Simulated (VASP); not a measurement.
# SiB2Ir2 (I4/mmm) in VASP: single point with r2SCAN

Aim: the single point of SiB2Ir2 with r2SCAN.

All numbers are computed with VASP 6.6.1; they aren't measurements. Logs are shortened: lines on timing, memory, paths and dates and some standing lists are left out, and cuts for length are marked.

**1. The cell of the first run**

It takes space group I4/mmm (No. 139, tetragonal). The conventional cell has a = 3.026 Å, b = 3.026 Å, c = 12.890 Å, α = 90.00°, β = 90.00°, γ = 90.00°. Ir (site symmetry 4mm) has 4 B at 2.20 Å and 4 Si at 2.69 Å within 2.9 Å. B (site symmetry -4m2) has 4 B at 2.14 Å and 4 Ir at 2.20 Å within 2.8 Å. Within 3.6 Å of Si (site symmetry 4/mmm) lie 8 Ir at 2.69 Å and 4 Si at 3.03 Å and 8 B at 3.56 Å.

**2. Single point, r2SCAN**

POSCAR

```
SiB2Ir2
1.0
    0.0000000000      3.0263590000      0.0000000000
    3.0263590000      0.0000000000      0.0000000000
    1.5131800000      1.5131800000     -6.4451210000
Ir B Si
2 2 1
Direct
    0.3734700000      0.3734700000      0.2530600000
    0.6265300000      0.6265300000      0.7469400000
    0.7500000000      0.2500000000      0.5000000000
    0.2500000000      0.7500000000      0.5000000000
    0.0000000000      0.0000000000      0.0000000000
```

INCAR.step1

```
PREC = Accurate
ENCUT = 550
ISMEAR = 0
SIGMA = 0.0225
LREAL = False
LASPH = True
NELM = 120
NBANDS = 22
GGA = PE
ALGO = Normal
EDIFF = 1E-5
LWAVE = True
LCHARG = False
GGA_COMPAT = False
```

INCAR.step2

```
PREC = Accurate
ENCUT = 550
EDIFF = 1E-6
ISMEAR = 0
SIGMA = 0.0225
LREAL = False
LASPH = True
NELM = 120
ALGO = Normal
ISIF = 2
LWAVE = False
LCHARG = False
METAGGA = R2SCAN
LMIXTAU = True
NBANDS = 22
ISTART = 1
GGA_COMPAT = False
```

KPOINTS

```
regular mesh
0
Gamma
  6 6 6
```

Potentials or basis: VASP PAW PBE potentials, release 64 (Ir, B, Si).

Started as:

```
$ cat potpaw_PBE.64/Ir/POTCAR potpaw_PBE.64/B/POTCAR potpaw_PBE.64/Si/POTCAR > POTCAR
$ cp INCAR.step1 INCAR
$ mpirun -np 1 vasp_std > vasp.out
$ cp INCAR.step2 INCAR
$ mpirun -np 1 vasp_std > vasp.out
```

OUTCAR:

```text
PREC = Accurate
   ENCUT = 550
   EDIFF = 1E-6
   ISMEAR = 0
   LREAL = False
   LASPH = True
   NELM = 120
   ISIF = 2
   METAGGA = R2SCAN
   ISTART = 1

 ion  position               nearest neighbor table
   1  0.373  0.373  0.253-   4 2.20   3 2.20   3 2.20   4 2.20   5 2.69   5 2.69   5 2.69   5 2.69
                             2 3.26
   2  0.627  0.627  0.747-   4 2.20   3 2.20   3 2.20   4 2.20   5 2.69   5 2.69   5 2.69   5 2.69
                             1 3.26
   3  0.750  0.250  0.500-   4 2.14   4 2.14   4 2.14   4 2.14   2 2.20   1 2.20   2 2.20   1 2.20

   4  0.250  0.750  0.500-   3 2.14   3 2.14   3 2.14   3 2.14   1 2.20   2 2.20   2 2.20   1 2.20

   5  0.000  0.000  0.000-   2 2.69   1 2.69   2 2.69   1 2.69   1 2.69   2 2.69   2 2.69   1 2.69

  LATTYP: Found a body centered tetragonal cell.
 ALAT       =     3.0263590000
 C/A-ratio  =     4.2593234973

  Lattice vectors:

 A1 = (  -1.5131800000,   1.5131790000,   6.4451210000)
 A2 = (   1.5131790000,  -1.5131800000,   6.4451210000)
 A3 = (   1.5131800000,   1.5131800000,  -6.4451210000)

Analysis of symmetry for initial positions (statically):
=====================================================================
 Subroutine PRICEL returns:
 Original cell was already a primitive cell.

 Routine SETGRP: Setting up the symmetry group for a
 body centered tetragonal supercell.

 Subroutine GETGRP returns: Found 16 space group operations
 (whereof 16 operations were pure point group operations)
 out of a pool of 16 trial point group operations.

The static configuration has the point symmetry D_4h.

Analysis of symmetry for dynamics (positions and initial velocities):
=====================================================================
 Subroutine PRICEL returns:
 Original cell was already a primitive cell.

 Routine SETGRP: Setting up the symmetry group for a
 body centered tetragonal supercell.

 Subroutine GETGRP returns: Found 16 space group operations
 (whereof 16 operations were pure point group operations)
 out of a pool of 16 trial point group operations.

The dynamic configuration has the point symmetry D_4h.

 Subroutine INISYM returns: Found 16 space group operations
 (whereof 16 operations are pure point group operations),
 and found     1 'primitive' translations

----------------------------------------------------------------------------------------

                                     Primitive cell

  volume of cell :      59.0299

  direct lattice vectors                    reciprocal lattice vectors
     0.000000000  3.026359000  0.000000000     0.000000000  0.330430065  0.077578088
     3.026359000  0.000000000  0.000000000     0.330430065  0.000000000  0.077578088
     1.513180000  1.513180000 -6.445121000     0.000000000  0.000000000 -0.155156125

  length of vectors
     3.026359000  3.026359000  6.791098006     0.339414772  0.339414772  0.155156125

  position of ions in fractional coordinates (direct lattice)
     0.373470000  0.373470000  0.253060000
     0.626530000  0.626530000  0.746940000
     0.750000000  0.250000000  0.500000000
     0.250000000  0.750000000  0.500000000
     0.000000000  0.000000000  0.000000000

  ion indices of the primitive-cell ions
   primitive index   ion index
                 1           1
                 2           2
                 3           3
                 4           4
                 5           5

----------------------------------------------------------------------------------------

 KPOINTS: regular mesh

Automatic generation of k-mesh.
 Grid dimensions read from file:
 generate k-points for:    6    6    6

 Generating k-lattice:

  Cartesian coordinates                     Fractional coordinates (reciprocal lattice)
     0.000000000  0.055071677  0.012929681     0.166666667  0.000000000  0.000000000
     0.055071677  0.000000000  0.012929681     0.000000000  0.166666667  0.000000000
     0.000000000  0.000000000 -0.025859354     0.000000000  0.000000000  0.166666667

  Length of vectors
     0.056569129  0.056569129  0.025859354

  Shift w.r.t. Gamma in fractional coordinates (k-lattice)
     0.000000000  0.000000000  0.000000000

 Subroutine IBZKPT returns following result:
 ===========================================

 Found     30 irreducible k-points:

 Following reciprocal coordinates:
            Coordinates               Weight
  0.000000  0.000000  0.000000      1.000000
  0.166667  0.000000  0.000000      8.000000
  0.333333  0.000000  0.000000      8.000000
  0.500000  0.000000  0.000000      4.000000
  0.166667  0.166667  0.000000      8.000000
  0.333333  0.166667  0.000000     16.000000
[... 16 lines left out ...]
 -0.333333 -0.333333  0.166667      4.000000
 -0.166667 -0.333333  0.166667     16.000000
 [... further k-points ...]
   k-points           NKPTS =     30   k-points in BZ     NKDIM =     30   number of bands    NBANDS=     22
   number of dos      NEDOS =    301   number of ions     NIONS =      5
   total plane-waves  NPLWV =  31104
   dimension x,y,z NGX =    24 NGY =   24 NGZ =   54
   dimension x,y,z NGXF=    48 NGYF=   48 NGZF=  108
   ions per type =               2   2   1
   NGX,Y,Z   is equivalent  to a cutoff of  13.18, 13.18, 13.22 a.u.
   NGXF,Y,Z  is equivalent  to a cutoff of  26.37, 26.37, 26.44 a.u.
 SYSTEM =  unknown system
   PREC   = accura    normal or accurate (medium, high low for compatibility)
   ISTART =      1    job   : 0-new  1-cont  2-samecut
   ICHARG =      0    charge: 1-file 2-atom 10-const
   ISPIN  =      1    spin polarized calculation?
   LNONCOLLINEAR =      F non collinear calculations
   LSORBIT =      F    spin-orbit coupling
   LASPH  =      T    aspherical Exc in radial PAW
   ENCUT  =  550.0 eV  40.42 Ry    6.36 a.u.   5.79  5.79 12.99*2*pi/ulx,y,z
   NELM   =    120;   NELMIN=  2; NELMDL=  0     # of ELM steps
   EDIFF  = 0.1E-05   stopping-criterion for ELM
   LREAL  =      F    real-space projection
   EDIFFG = 0.1E-04   stopping-criterion for IOM
   NSW    =      0    number of steps for IOM
   IBRION =     -1    ionic relax: 0-MD 1-quasi-New 2-CG
   NFREE  =      0    steps in history (QN), initial steepest desc. (CG)
   ISIF   =      2    stress and relaxation
   ISYM   =      2    0-nonsym 1-usesym 2-fastsym
   POTIM  = 0.5000    time-step for ionic-motion
   TEBEG  =    0.0;   TEEND  =   0.0 temperature during run
   PSTRESS=    0.0 pullay stress
   NELECT =      28.0000    total number of electrons
   NUPDOWN=      -1.0000    fix difference up-down
   EMIN   =  10.00;   EMAX   =-10.00  energy-range for DOS
   EFERMI =   0.00;   METHOD = LEGACY
   ISMEAR =     0;   SIGMA  =   0.02  broadening in eV -4-tet -1-fermi 0-gaus
   EFERMI_NEDOS =   21; number of points for ismear=-14 and -15
   IALGO  =     38    algorithm
   IMIX   =      4    mixing-type and parameters
     AMIX     =   0.40;   BMIX     =  1.00
     AMIX_MAG =   1.60;   BMIX_MAG =  1.00
  volume/ion in A,a.u.               =      11.81        79.67
  Fermi-wavevector in a.u.,A,eV,Ry     =   1.276743  2.412695 22.178489  1.630073
  Thomas-Fermi vector in A             =   2.409382
   LORBIT       =      0    0 simple, 1 ext, 2 COOP (PROOUT), +10 PAW based schemes
   METAGGA = R2SCAN    functional components
   LHFCALC =     F    Hartree Fock is set to
   AEXX    =    0.0000 exact exchange contribution
   IVDW    =     0    specifies the selected vdW correction
   LEPSILON=     F    determine dielectric tensor
   LRPA    =     F    only Hartree local field effects (RPA)
 non-spin polarized calculation
 Gauss-broadening in eV      SIGMA  =   0.02
  energy-cutoff  :      550.00
  volume of cell :       59.03
 maximum number of plane-waves:      1756
   NGX = 11   NGY = 11   NGZ = 25

 number of electron      27.9999998 magnetization

 Free energy of the ion-electron system (eV)
  ---------------------------------------------------
  ext. energy  EPLUGINS =         0.00000000
  ---------------------------------------------------
  free energy    TOTEN  =      -128.81255699 eV

  energy without entropy =     -128.80981663  energy(sigma->0) =     -128.81118681

 E-fermi :   9.2925     XC(G=0): -13.6037

 val. band max:        9.2613953606   @ k =  -0.1667   0.5000   0.1667
 cond. band min:       9.2949500825   @ k =  -0.3333   0.1667  -0.0000
 fundamental gap:      0.0335547220
 Fermi energy:         9.2925027178

 k-point     1 :       0.0000    0.0000    0.0000
  band No.  band energies     occupation
      1      -5.3058      2.00000
      2      -2.0029      2.00000
      3      -0.0773      2.00000
      4       3.0839      2.00000
      5       3.1519      2.00000
      6       3.8370      2.00000
[... 14 lines left out ...]
     21      16.5697      0.00000
     22      18.7171      0.00000

 k-point     2 :       0.1667    0.0000    0.0000
  band No.  band energies     occupation
      1      -4.8179      2.00000
      2      -1.9211      2.00000
      3       0.6322      2.00000
      4       2.2146      2.00000
      5       3.2512      2.00000
      6       3.9574      2.00000
[... 14 lines left out ...]
     21      17.3887      0.00000
     22      18.0004      0.00000

 k-point     3 :       0.3333    0.0000    0.0000
  band No.  band energies     occupation
      1      -3.4939      2.00000
      2      -1.4707      2.00000
      3       0.3710      2.00000
      4       1.8649      2.00000
      5       2.9114      2.00000
      6       4.1101      2.00000
[... 14 lines left out ...]
     21      15.9978      0.00000
     22      16.7588      0.00000

 k-point     4 :       0.5000    0.0000    0.0000
  band No.  band energies     occupation
      1      -1.8738      2.00000
      2      -1.6996      2.00000
      3      -0.4975      2.00000
      4       1.3942      2.00000
      5       2.9022      2.00000
      6       4.1000      2.00000
[... 14 lines left out ...]
     21      15.9634      0.00000
     22      16.0874      0.00000

 k-point     5 :       0.1667    0.1667    0.0000
  band No.  band energies     occupation
      1      -4.3053      2.00000
      2      -1.8804      2.00000
      3       1.4061      2.00000
      4       2.2759      2.00000
      5       2.9346      2.00000
      6       3.5708      2.00000
[... 14 lines left out ...]
     21      16.1849      0.00000
     22      17.4066      0.00000

 k-point     6 :       0.3333    0.1667    0.0000
  band No.  band energies     occupation
      1      -3.0268      2.00000
      2      -1.2668      2.00000
      3       0.6792      2.00000
      4       2.3946      2.00000
      5       2.7791      2.00000
      6       3.6768      2.00000
[... 14 lines left out ...]
     21      16.4124      0.00000
     22      17.1664      0.00000

 k-point     7 :       0.5000    0.1667    0.0000
  band No.  band energies     occupation
      1      -1.4970      2.00000
      2      -1.3359      2.00000
      3      -0.2408      2.00000
      4       1.7226      2.00000
      5       3.3642      2.00000
      6       3.5467      2.00000
[... 324 lines left out ...]
      6       2.9422      2.00000
[... 14 lines left out ...]
     21      14.8500      0.00000
     22      16.3970      0.00000

 k-point    21 :       0.5000    0.5000    0.1667
  band No.  band energies     occupation
      1       0.3850      2.00000
      2       0.5843      2.00000
      3       0.7412      2.00000
      4       0.7629      2.00000
      5       2.4685      2.00000
      6       2.5248      2.00000
[... 14 lines left out ...]
     21      15.1334      0.00000
     22      16.2849      0.00000

 k-point    22 :      -0.1667    0.5000    0.1667
  band No.  band energies     occupation
      1      -1.5217      2.00000
      2      -1.3005      2.00000
      3      -0.2597      2.00000
      4       1.7466      2.00000
      5       3.4031      2.00000
      6       3.5761      2.00000
[... 14 lines left out ...]
     21      15.5813      0.00000
     22      16.4562      0.00000

 k-point    23 :      -0.3333   -0.3333    0.1667
  band No.  band energies     occupation
      1      -1.8699      2.00000
      2      -0.3926      2.00000
      3       1.0285      2.00000
      4       1.1955      2.00000
      5       3.1507      2.00000
      6       3.6387      2.00000
[... 14 lines left out ...]
     21      15.3790      0.00000
     22      15.7907      0.00000

 k-point    24 :      -0.1667   -0.3333    0.1667
  band No.  band energies     occupation
      1      -2.8929      2.00000
      2      -1.5043      2.00000
      3       0.7278      2.00000
      4       2.3405      2.00000
      5       2.7903      2.00000
      6       3.4730      2.00000
[... 14 lines left out ...]
     21      16.7515      0.00000
     22      16.9751      0.00000

 [... further k-points ...]
[... 5 lines left out ...]
  --------------------------------------------------------------------------------------
  -------------------------------------------------------------------------------------
  Total       -3.5181624     -3.5181624     -8.0220508     -0.0000000      0.0000006      0.0000006
  in kB      -95.4892539    -95.4892539   -217.7328842     -0.0000000      0.0000169      0.0000169
  external PRESSURE =    -136.2371306 kB  Pullay stress =       0.0000000 kB

 VOLUME and BASIS-vectors are now :
 -----------------------------------------------------------------------------
  energy-cutoff  :      550.00
  volume of cell :       59.03
      direct lattice vectors                 reciprocal lattice vectors
     0.000000000  3.026359000  0.000000000     0.000000000  0.330430065  0.077578088
     3.026359000  0.000000000  0.000000000     0.330430065  0.000000000  0.077578088
     1.513180000  1.513180000 -6.445121000     0.000000000  0.000000000 -0.155156125

 POSITION                                       TOTAL-FORCE (eV/Angst)
 -----------------------------------------------------------------------------------
      1.51318      1.51318     -1.63100        -0.000000     -0.000000      0.148682
      3.02636      3.02636     -4.81412         0.000000      0.000000     -0.148682
      1.51318      3.02636     -3.22256         0.000000      0.000000      0.000000
      3.02636      1.51318     -3.22256        -0.000000     -0.000000      0.000000
      0.00000      0.00000      0.00000        -0.000000     -0.000000      0.000000
 -----------------------------------------------------------------------------------
    total drift:                                0.000000      0.000000     -0.000000

  FREE ENERGIE OF THE ION-ELECTRON SYSTEM (eV)
  ---------------------------------------------------
  free  energy   TOTEN  =      -128.8125569913 eV

  energy  without entropy=     -128.8098166286  energy(sigma->0) =     -128.81118681
```

It used 160 s of CPU time on 1 thread of Intel Xeon 8481C (shared host).

What came out:

| Item | Value |
| --- | --- |
| Free energy | -128.8126 eV |
| Pressure | -13.6 GPa |
| Largest force | 0.149 eV/Å |
| Band gap on the k mesh | zero (bands 14 and 15 overlap by 0.84 eV) |

Forces in eV/Å, atoms in the order of the input:
```
Ir   0.000  0.000  0.149
Ir   0.000  0.000 -0.149
B    0.000  0.000  0.000
B    0.000  0.000  0.000
Si   0.000  0.000  0.000
```

Caveat: the stress differs along the axes, from -22 to -10 GPa; the PAW data sets were made with another functional, which shifts forces and pressure a little; spin-orbit coupling is left out, which moves the levels of the heavy elements.

The gap in the log of VASP goes by the Fermi energy; the results here count the filled bands.